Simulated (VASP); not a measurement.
# C (Fd-3m) in VASP: further runs

C is run at these levels: BLYP; tasks: single point.

Everything below comes from runs of VASP 6.6.1. Logs are shortened: lines on timing, memory, paths and dates and some standing lists are left out, and cuts for length are marked.

### Step 1. The cell of the first run

Symmetry: Fd-3m, No. 227, cubic system. The conventional cell has a = 3.597 Å, b = 3.597 Å, c = 3.597 Å, α = 90.00°, β = 90.00°, γ = 90.00°. C (site symmetry -43m) has 4 C at 1.56 Å within 2.1 Å.

### Step 2. Single point, BLYP

INCAR

```
SYSTEM = C
PREC = Accurate ; ENCUT = 600
EDIFF = 1E-6 ; ISMEAR = -1
SIGMA = 0.1 ; LREAL = .False.
LASPH = .True. ; NELM = 120
ALGO = Normal ; ISIF = 2
LWAVE = .False. ; LCHARG = .True.
GGA = B5 ; ALDAX = 1.0
AGGAX = 1.0 ; AGGAC = 1.0
ALDAC = 0.0 ; LELF = .True.
LVHAR = .True. ; NBANDS = 11
ISYM = 0 ; GGA_COMPAT = .False.
```

KPOINTS

```
Automatic mesh
0
Gamma
  17 17 12
  0 0 0
```

POSCAR

```
C
1.0
   -1.2718966696      1.2718972685      1.7986855546
    1.2718972685     -1.2718966696      1.7986855546
    1.2718981641      1.2718981641     -1.7986844577
C
2
Direct
    0.0000001117      0.9999998883      0.0000000000
    0.7499998883      0.2500001117      0.5000000000
```

Potentials or basis: VASP PAW PBE potentials, release 64 (C).

The run is started by

```
$ cat potpaw_PBE.64/C/POTCAR > POTCAR
$ mpirun -np 1 vasp_std > vasp.out
```

OUTCAR:

```text
SYSTEM = C
   PREC = Accurate
   ENCUT = 600
   EDIFF = 1E-6
   ISMEAR = -1
   LREAL = .False.
   LASPH = .True.
   NELM = 120
   ISIF = 2
   GGA = B5
   ISYM = 0

 ion  position               nearest neighbor table
   1  0.000  1.000  0.000-   2 1.56   2 1.56   2 1.56   2 1.56
   2  0.750  0.250  0.500-   1 1.56   1 1.56   1 1.56   1 1.56

IMPORTANT INFORMATION: All symmetrisations will be switched off!
NOSYMM: (Re-)initialisation of all symmetry stuff for point group C_1.

----------------------------------------------------------------------------------------

                                     Primitive cell

  volume of cell :      11.6391

  direct lattice vectors                    reciprocal lattice vectors
    -1.271896670  1.271897269  1.798685555    -0.000000351  0.393113252  0.277980707
     1.271897269 -1.271896670  1.798685555     0.393113252 -0.000000351  0.277980707
     1.271898164  1.271898164 -1.798684458     0.393113141  0.393113141 -0.000000131

  length of vectors
     2.543759722  2.543759722  2.543760142     0.481467862  0.481467862  0.555945936

  position of ions in fractional coordinates (direct lattice)
     0.000000112  0.999999888  1.000000000
     0.749999888  0.250000112  0.500000000

  ion indices of the primitive-cell ions
   primitive index   ion index
                 1           1
                 2           2

----------------------------------------------------------------------------------------

 KPOINTS: Automatic mesh

Automatic generation of k-mesh.
 Grid dimensions read from file:
 generate k-points for:   17   17   12

 Generating k-lattice:

  Cartesian coordinates                     Fractional coordinates (reciprocal lattice)
    -0.000000021  0.023124309  0.016351806     0.058823529  0.000000000  0.000000000
     0.023124309 -0.000000021  0.016351806     0.000000000  0.058823529  0.000000000
     0.032759428  0.032759428 -0.000000011    -0.000000000 -0.000000000  0.083333333

  Length of vectors
     0.028321639  0.028321639  0.046328828

  Shift w.r.t. Gamma in fractional coordinates (k-lattice)
     0.000000000  0.000000000  0.000000000

 -----------------------------------------------------------------------------
|                                                                             |
|           W    W    AA    RRRRR   N    N  II  N    N   GGGG   !!!           |
|           W    W   A  A   R    R  NN   N  II  NN   N  G    G  !!!           |
|           W    W  A    A  R    R  N N  N  II  N N  N  G       !!!           |
|           W WW W  AAAAAA  RRRRR   N  N N  II  N  N N  G  GGG   !            |
|           WW  WW  A    A  R   R   N   NN  II  N   NN  G    G                |
|           W    W  A    A  R    R  N    N  II  N    N   GGGG   !!!           |
|                                                                             |
|     Your reciprocal lattice and k-lattice belong to different lattice       |
|     classes:                                                                |
|                                                                             |
|        The reciprocal lattice is body-centered tetragonal,                  |
|        whereas your k-lattice is base-centered monoclinic.                  |
|                                                                             |
|     Results are often still useful ...                                      |
|                                                                             |
 -----------------------------------------------------------------------------

 WARNING: IBZKPT: internal override: KBLOWUP is changed to .FALSE.
      ... skipping the blow-up phase ...

 Subroutine IBZKPT returns following result:
 ===========================================

 Found   1735 irreducible k-points:

 Following reciprocal coordinates:
            Coordinates               Weight
  0.000000  0.000000  0.000000      1.000000
  0.058824 -0.000000 -0.000000      2.000000
  0.117647  0.000000 -0.000000      2.000000
  0.176471 -0.000000 -0.000000      2.000000
  0.235294  0.000000 -0.000000      2.000000
  0.294118  0.000000 -0.000000      2.000000
[... 16 lines left out ...]
 -0.235294  0.058824  0.000000      2.000000
 -0.176471  0.058824  0.000000      2.000000
 [... further k-points ...]
   k-points           NKPTS =   1735   k-points in BZ     NKDIM =   1735   number of bands    NBANDS=     11
   number of dos      NEDOS =    301   number of ions     NIONS =      2
   total plane-waves  NPLWV =   8000
   dimension x,y,z NGX =    20 NGY =   20 NGZ =   20
   dimension x,y,z NGXF=    40 NGYF=   40 NGZF=   40
   ions per type =               2
   NGX,Y,Z   is equivalent  to a cutoff of  13.07, 13.07, 13.07 a.u.
   NGXF,Y,Z  is equivalent  to a cutoff of  26.14, 26.14, 26.14 a.u.
 SYSTEM =  C
   PREC   = accura    normal or accurate (medium, high low for compatibility)
   ISTART =      0    job   : 0-new  1-cont  2-samecut
   ICHARG =      2    charge: 1-file 2-atom 10-const
   ISPIN  =      1    spin polarized calculation?
   LNONCOLLINEAR =      F non collinear calculations
   LSORBIT =      F    spin-orbit coupling
   LASPH  =      T    aspherical Exc in radial PAW
   ENCUT  =  600.0 eV  44.10 Ry    6.64 a.u.   5.08  5.08  5.08*2*pi/ulx,y,z
   NELM   =    120;   NELMIN=  2; NELMDL= -5     # of ELM steps
   EDIFF  = 0.1E-05   stopping-criterion for ELM
   LREAL  =      F    real-space projection
   EDIFFG = 0.1E-04   stopping-criterion for IOM
   NSW    =      0    number of steps for IOM
   IBRION =     -1    ionic relax: 0-MD 1-quasi-New 2-CG
   NFREE  =      0    steps in history (QN), initial steepest desc. (CG)
   ISIF   =      2    stress and relaxation
   ISYM   =      0    0-nonsym 1-usesym 2-fastsym
   POTIM  = 0.5000    time-step for ionic-motion
   TEBEG  =    0.0;   TEEND  =   0.0 temperature during run
   PSTRESS=    0.0 pullay stress
   NELECT =       8.0000    total number of electrons
   NUPDOWN=      -1.0000    fix difference up-down
   EMIN   =  10.00;   EMAX   =-10.00  energy-range for DOS
   EFERMI =   0.00;   METHOD = LEGACY
   ISMEAR =    -1;   SIGMA  =   0.10  broadening in eV -4-tet -1-fermi 0-gaus
   EFERMI_NEDOS =   21; number of points for ismear=-14 and -15
   IALGO  =     38    algorithm
   IMIX   =      4    mixing-type and parameters
     AMIX     =   0.40;   BMIX     =  1.00
     AMIX_MAG =   1.60;   BMIX_MAG =  1.00
  volume/ion in A,a.u.               =       5.82        39.27
  Fermi-wavevector in a.u.,A,eV,Ry     =   1.444769  2.730217 28.400206  2.087356
  Thomas-Fermi vector in A             =   2.563026
   LORBIT       =      0    0 simple, 1 ext, 2 COOP (PROOUT), +10 PAW based schemes
   GGA     = B5    functional components
   LHFCALC =     F    Hartree Fock is set to
   AEXX    =    0.0000 exact exchange contribution
   IVDW    =     0    specifies the selected vdW correction
   LEPSILON=     F    determine dielectric tensor
   LRPA    =     F    only Hartree local field effects (RPA)
 non-spin polarized calculation
  energy-cutoff  :      600.00
  volume of cell :       11.64
 maximum number of plane-waves:       397
   NGX = 11   NGY = 11   NGZ = 11

 number of electron       8.0000000 magnetization

 Free energy of the ion-electron system (eV)
  ---------------------------------------------------
  ext. energy  EPLUGINS =         0.00000000
  ---------------------------------------------------
  free energy    TOTEN  =       -16.73338007 eV

  energy without entropy =      -16.73338007  energy(sigma->0) =      -16.73338007

 E-fermi :  11.4467     XC(G=0): -12.4209

 val. band max:        9.6444324973   @ k =   0.0000   0.0000   0.0000
 cond. band min:      14.0250443782   @ k =  -0.3529   0.3529   0.0000
 fundamental gap:      4.3806118808
 Fermi energy:        11.4467331665

 k-point     1 :       0.0000    0.0000    0.0000
  band No.  band energies     occupation
      1     -11.2103      2.00000
      2       9.6440      2.00000
      3       9.6440      2.00000
      4       9.6444      2.00000
      5      15.3117      0.00000
      6      15.3120      0.00000
      7      15.3121      0.00000
      8      22.4875      0.00000
      9      29.1197      0.00000
     10      36.2876      0.00000
     11      36.2890      0.00000

 k-point     2 :       0.0588   -0.0000   -0.0000
  band No.  band energies     occupation
      1     -11.1168      2.00000
      2       9.0269      2.00000
      3       9.4864      2.00000
      4       9.4867      2.00000
      5      15.5193      0.00000
      6      15.5195      0.00000
      7      15.6812      0.00000
      8      22.5762      0.00000
      9      29.2734      0.00000
     10      34.9059      0.00000
     11      34.9070      0.00000

 k-point     3 :       0.1176    0.0000   -0.0000
  band No.  band energies     occupation
      1     -10.8371      2.00000
      2       7.5640      2.00000
      3       9.0894      2.00000
      4       9.0897      2.00000
      5      16.0462      0.00000
      6      16.0464      0.00000
      7      16.4189      0.00000
      8      22.8414      0.00000
      9      29.6650      0.00000
     10      33.5106      0.00000
     11      33.5115      0.00000
[... 267 lines left out ...]
 k-point    23 :      -0.2353    0.0588    0.0000
  band No.  band energies     occupation
      1      -9.8815      2.00000
      2       4.4815      2.00000
      3       7.6773      2.00000
      4       8.3393      2.00000
      5      16.4759      0.00000
      6      17.8211      0.00000
      7      17.8557      0.00000
      8      23.3736      0.00000
      9      30.4205      0.00000
     10      30.9026      0.00000
     11      33.7366      0.00000

 k-point    24 :      -0.1765    0.0588    0.0000
  band No.  band energies     occupation
      1     -10.4655      2.00000
      2       6.3638      2.00000
      3       8.1690      2.00000
      4       8.8213      2.00000
      5      15.8519      0.00000
      6      17.2172      0.00000
      7      17.2675      0.00000
      8      22.9976      0.00000
      9      30.0928      0.00000
     10      31.2237      0.00000
     11      34.2824      0.00000

 [... further k-points ...]

------------------------ aborting loop because EDIFF is reached ----------------------------------------

  FORCE on cell =-STRESS in cart. coord.  units (eV):
  Direction    XX          YY          ZZ          XY          YZ          ZX
  --------------------------------------------------------------------------------------
  -------------------------------------------------------------------------------------
  Total        0.0027327      0.0027321      0.0045987     -0.0000255     -0.0000335     -0.0000319
  in kB        0.3761709      0.3760887      0.6330290     -0.0035034     -0.0046156     -0.0043855
  external PRESSURE =       0.4617629 kB  Pullay stress =       0.0000000 kB

 VOLUME and BASIS-vectors are now :
 -----------------------------------------------------------------------------
  energy-cutoff  :      600.00
  volume of cell :       11.64
      direct lattice vectors                 reciprocal lattice vectors
    -1.271896670  1.271897269  1.798685555    -0.000000351  0.393113252  0.277980707
     1.271897269 -1.271896670  1.798685555     0.393113252 -0.000000351  0.277980707
     1.271898164  1.271898164 -1.798684458     0.393113141  0.393113141 -0.000000131

 POSITION                                       TOTAL-FORCE (eV/Angst)
 -----------------------------------------------------------------------------------
      1.27190     -1.27190      1.79869         0.000028     -0.000028      0.000000
      0.00000      1.27190      0.89934        -0.000028      0.000028     -0.000000
 -----------------------------------------------------------------------------------
    total drift:                               -0.000000     -0.000000      0.000000

  FREE ENERGIE OF THE ION-ELECTRON SYSTEM (eV)
  ---------------------------------------------------
  free  energy   TOTEN  =       -16.7333800738 eV

  energy  without entropy=      -16.7333800737  energy(sigma->0) =      -16.73338007
```

Wall time 2.1 min (1 thread of Oxide Virtual Turin-like, shared host); peak memory 0.27 GiB.

What came out:

| Property | Result |
| --- | --- |
| Free energy | -16.7334 eV |
| Pressure | 0.0 GPa |
| Band gap on the k mesh | 4.38 eV (least direct gap 5.67 eV) |

Levels at points of the mesh, in eV from the valence-band top:
| k point | band 1 | band 2 | band 3 | band 4 | band 5 | band 6 | band 7 | band 8 |
| --- | --- | --- | --- | --- | --- | --- | --- | --- |
| (0.00, 0.00, 0.00) | -20.85 | 0.00 | 0.00 | 0.00 | 5.67 | 5.67 | 5.67 | 12.84 |
| (0.00, 0.00, 0.50) | -12.39 | -12.39 | -6.02 | -6.02 | 5.07 | 5.07 | 16.35 | 16.35 |

Caveat: the PAW data sets were made with another functional, which shifts forces and pressure a little.

### Step 3. Single point, BLYP (5.35 Å³/atom)

This run uses another cell than the first one, of 5.35 Å³/atom.

INCAR

```
SYSTEM = C
PREC     = Accurate       ! precision mode
ENCUT    = 600            ! plane-wave cutoff, eV
EDIFF    = 1E-6           ! SCF threshold, eV
ISMEAR   = -1             ! smearing method
SIGMA    = 0.1            ! smearing width, eV
LREAL    = .False.        ! projectors in reciprocal space
LASPH    = .True.         ! aspherical terms in the spheres
NELM     = 120            ! most SCF steps
ALGO     = Normal         ! electronic algorithm
ISIF     = 2              ! what is computed and relaxed
LWAVE    = .False.        ! write WAVECAR
LCHARG   = .False.        ! write CHGCAR
GGA      = B5             ! functional
ALDAX    = 1.0          
AGGAX    = 1.0          
AGGAC    = 1.0          
ALDAC    = 0.0          
ISYM     = 0            
NBANDS   = 11             ! bands
GGA_COMPAT= .False.
```

KPOINTS

```
regular mesh
0
Gamma
  17 17 19
  0 0 0
```

POSCAR

```
C
1.0
   -1.2370324890      1.2370330715      1.7493814723
    1.2370330715     -1.2370324890      1.7493814723
    1.2370339425      1.2370339425     -1.7493804055
C
2
Direct
    0.0000001117      0.9999998883      0.0000000000
    0.7499998883      0.2500001117      0.5000000000
```

Potentials or basis: VASP PAW PBE potentials, release 64 (C).

The run is started by

```
$ cat potpaw_PBE.64/C/POTCAR > POTCAR
$ mpirun -np 1 vasp_std > vasp.out
```

It took 2.9 min on 1 thread of Oxide Virtual Turin-like, shared host; peak memory 0.36 GiB.

It converged, with:

```
Free energy            : -16.6208 eV
Pressure               : 39.8 GPa
Band gap on the k mesh : 4.59 eV (least direct gap 5.91 eV)
```

Levels at points of the mesh, in eV from the valence-band top:
| k point | band 2 | band 3 | band 4 | band 5 | band 6 | band 7 |
| --- | --- | --- | --- | --- | --- | --- |
| (0.00, 0.00, 0.00) | 0.00 | 0.00 | 0.00 | 5.91 | 5.91 | 5.91 |

Caveat: the cell stands under pressure; the PAW data sets were made with another functional, which shifts forces and pressure a little; an odd mesh through Γ misses points on the zone boundary, where band edges can lie.
